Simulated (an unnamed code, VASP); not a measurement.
Two plane-wave programs on Zn3SnO3

```
CELL_PARAMETERS angstrom
6.10095 0.00000 0.00000
-3.05048 5.28358 0.00000
0.00000 0.00000 3.58092
ATOMIC_POSITIONS crystal
Zn 0.50000 0.00000 0.50000
Zn 0.00000 0.50000 0.50000
Zn 0.50000 0.50000 0.50000
Sn 0.00000 0.00000 0.00000
O 0.50000 0.00000 0.00000
O 0.00000 0.50000 0.00000
O 0.50000 0.50000 0.00000
```

Alike in both runs: functional PBE; k mesh 3 × 3 × 4; occupations gaussian, width 0.2 eV; no spin polarisation.

The unnamed code relaxed the structure, and its values are those at the end. VASP's run is a single point on that final structure, the one shown.

|  | VASP | unnamed code |
| --- | --- | --- |
| version | VASP 6.6.1 | unnamed code |
| potentials or method | VASP PAW PBE potentials, release 64 (Zn, Sn_d, O) | scalar-relativistic, plane waves, PAW |
| plane-wave cutoff (eV) | 520 | 420 |
| valence electrons in the cell | 68 | 68 |

|  | VASP | unnamed code | unnamed code less VASP |
| --- | --- | --- | --- |
| gap on the k mesh at the Fermi level (eV) | none | none | - |
| pressure (GPa) | 1.1 | 0.4 | -0.73 |

A gap of «none» marks a metal or a gap that the smearing closes.

The k mesh is coarse, so the values compare programs but aren't converged.

Cost of the runs:

- unnamed code: 66 s of wall time on 1 thread of an Intel Xeon at 2.5 GHz (Skylake/Cascade Lake), started by `dft run input.yaml --threads 1 --pin off --max-ram 2560MiB --backend cpu --events-out ev --progress --plain --runs-dir out`.

Each run was timed once on a host shared with other jobs, which can slow it. The unnamed code's time covers its whole relaxation, of 6 steps. The unnamed code was a development build.
